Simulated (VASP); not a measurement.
## MnH4: single point with PBE

The system is MnH4.

```
Mn H
1.0
     3.45253    0.00000    0.00000
    -1.72627    2.98998    0.00000
     0.00000    0.00000    2.80065
Mn H
1 4
Direct
  0.66667 0.33333 0.50000
  0.17609 0.82391 0.50000
  0.17609 0.35218 0.50000
  0.64782 0.82391 0.50000
  0.00000 0.00000 0.00000
```

The cell was generated, and may not be a known phase.

```yaml
Program: VASP 6.6.1
Task: single point
Functional: PBE
Potentials_or_basis: VASP PAW PBE potentials, release 64 (Mn_pv, H)
Cutoff: 500 eV
k_mesh: 3 × 3 × 4
Occupations: gaussian, width 0.15 eV
Spin: collinear spin, ferromagnetic start
Starting_moments: "[4.0, 0.0, 0.0, 0.0, 0.0] μB"
Dipole_correction: no
Further_INCAR_settings: ALGO = Normal; EDIFF = 1e-06; NBANDS = 20
```

The pressure is -0.9 GPa and the largest force is 0.008 eV/Å. The net moment is 2.64 μB per cell and the site moments are Mn +2.76; H -0.05, -0.03 (each value once) μB. The valence electrons inside the program's atomic spheres are Mn 11.75; H 0.54, 0.39 (each value once).

Forces on the atoms (eV/Å):
```
Mn   0.000  0.000  0.000
H    0.007 -0.004  0.000
H    0.000  0.008  0.000
H   -0.007 -0.004  0.000
H    0.000  0.000  0.000
```

Stress tensor (GPa, compression positive):
```
-0.96  0.00  0.00
 0.00 -0.96  0.00
 0.00  0.00 -0.71
```

Levels at points of the mesh, in eV from the Fermi level:
Spin up:
| k point | band 6 | band 7 | band 8 | band 9 | band 10 | band 11 | band 12 | band 13 | band 14 | band 15 |
| --- | --- | --- | --- | --- | --- | --- | --- | --- | --- | --- |
| (0.00, 0.00, 0.00) | -4.42 | -3.56 | -1.59 | -1.59 | 2.21 | 5.66 | 5.66 | 8.13 | 8.13 | 9.86 |
| (0.00, 0.00, 0.50) | -3.97 | -3.97 | -2.49 | -2.49 | 0.36 | 6.55 | 6.55 | 7.26 | 10.42 | 12.39 |
Spin down:
| k point | band 3 | band 4 | band 5 | band 6 | band 7 | band 8 | band 9 | band 10 | band 11 | band 12 |
| --- | --- | --- | --- | --- | --- | --- | --- | --- | --- | --- |
| (0.00, 0.00, 0.00) | -46.37 | -12.05 | -3.32 | -3.32 | -2.14 | 1.71 | 1.71 | 2.20 | 6.72 | 6.72 |
| (0.00, 0.00, 0.50) | -46.49 | -9.56 | -5.18 | -2.71 | -2.71 | 0.54 | 0.54 | 2.48 | 7.40 | 7.40 |

It took 24 s on 1 thread of Intel Xeon 8259CL, on a shared host, peak memory 0.12 GiB.

Caveat: the k points lie up to 0.70 Å⁻¹ apart.
